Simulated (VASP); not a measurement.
Here is a VASP 6.6.1 calculation.

The input INCAR:

```
PREC = Accurate ; ENCUT = 500
EDIFF = 1E-6 ; ISMEAR = 0
SIGMA = 0.05 ; LREAL = False
LASPH = True ; NELM = 120
ALGO = Normal ; ISIF = 2
LWAVE = False ; LCHARG = False
GGA = PE ; NBANDS = 20
GGA_COMPAT = False
```

Contents of KPOINTS:

```
regular mesh
0
Gamma
  8 8 8
```

File POSCAR:

```
RaSbPt
1.0
    4.6055738313      0.0000000000      0.0000000000
   -2.3027869157      3.9885439369      0.0000000000
    0.0000000000      0.0000000000      5.0905265812
Ra Pt Sb
1 1 1
Direct
    0.0000000000      0.0000000000      0.0000000000
    0.3333333333      0.6666666667      0.5000000000
    0.6666666667      0.3333333333      0.5000000000
```

Potentials or basis: VASP PAW PBE potentials, release 64 (Ra_sv, Pt, Sb).

Command:

```sh
$ cat potpaw_PBE.64/Ra_sv/POTCAR potpaw_PBE.64/Pt/POTCAR potpaw_PBE.64/Sb/POTCAR > POTCAR
$ mpirun -np 1 vasp_std > vasp.out
```

(1) Predict the pressure.

(2) What does it give for the band gap on the k mesh?

Answers

(1) 1.1 GPa.

(2) zero (an odd number of electrons rules out a gap without spin polarisation).

Caveat: spin-orbit coupling is left out, which moves the levels of the heavy elements.

Run time: the PBE single point behind this (3 atoms in its input) took 2.3 min on one MPI rank of Intel Xeon 8259CL. The host was shared with other jobs, which can slow a run.
